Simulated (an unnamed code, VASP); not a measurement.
**One calculation of Lu2SiF3, two programs**

```
CELL_PARAMETERS angstrom
3.12769 0.00000 0.00000
0.00000 3.12769 0.00000
0.00000 0.00000 9.46949
ATOMIC_POSITIONS crystal
Lu 0.50000 0.50000 0.32482
Lu 0.50000 0.50000 0.67518
Si 0.50000 0.50000 0.00000
F 0.00000 0.00000 0.83907
F 0.00000 0.00000 0.16093
F 0.00000 0.00000 0.50000
```

Change from the starting cell: species swapped into the Li3Tl2Cd type (P4/mmm, No. 123).

Alike in both runs: task single point; functional PBE; k mesh 6 × 6 × 2; occupations gaussian, width 0.1 eV; no spin polarisation.

|  | VASP | unnamed code |
| --- | --- | --- |
| version | VASP 6.6.1 | unnamed code |
| potentials or method | VASP PAW PBE potentials, release 64 (Lu, Si, F) | scalar-relativistic, plane waves, PAW |
| plane-wave cutoff (eV) | 520 | 420 |
| valence electrons in the cell | 75 | 75 |

The unnamed code gave:

* gap on the k mesh at the Fermi level (eV): none
* pressure (GPa): 3.2
* traceless stress, the component that is largest in VASP (GPa): -5.16
* rms of the force components (eV/Å): 0.937

Problem. Which values does VASP return?

Solution. gap on the k mesh at the Fermi level (eV): none; pressure (GPa): 3.1; traceless stress, the component that is largest in VASP (GPa): -5.24; rms of the force components (eV/Å): 0.935.

Atom by atom the forces differ by 0.003 eV/Å (rms over components). A gap of «none» marks a metal or a gap that the smearing closes. With one functional, cell and mesh, what is left measures potentials, basis and numerics.

Spin-orbit coupling is off throughout.

Cost of the runs:

- unnamed code: 4.1 s of wall time on 1 thread of an Intel Xeon Platinum 8488C (Sapphire Rapids), started by `dft run input.yaml --threads 1 --pin off --max-ram 2560MiB --backend cpu --events-out ev --progress --plain --runs-dir out`.

Each run was timed once on a shared host, so it is rough. A run may also have computed things that aren't shown. The unnamed code was a development build. These times show the scale of the cost.
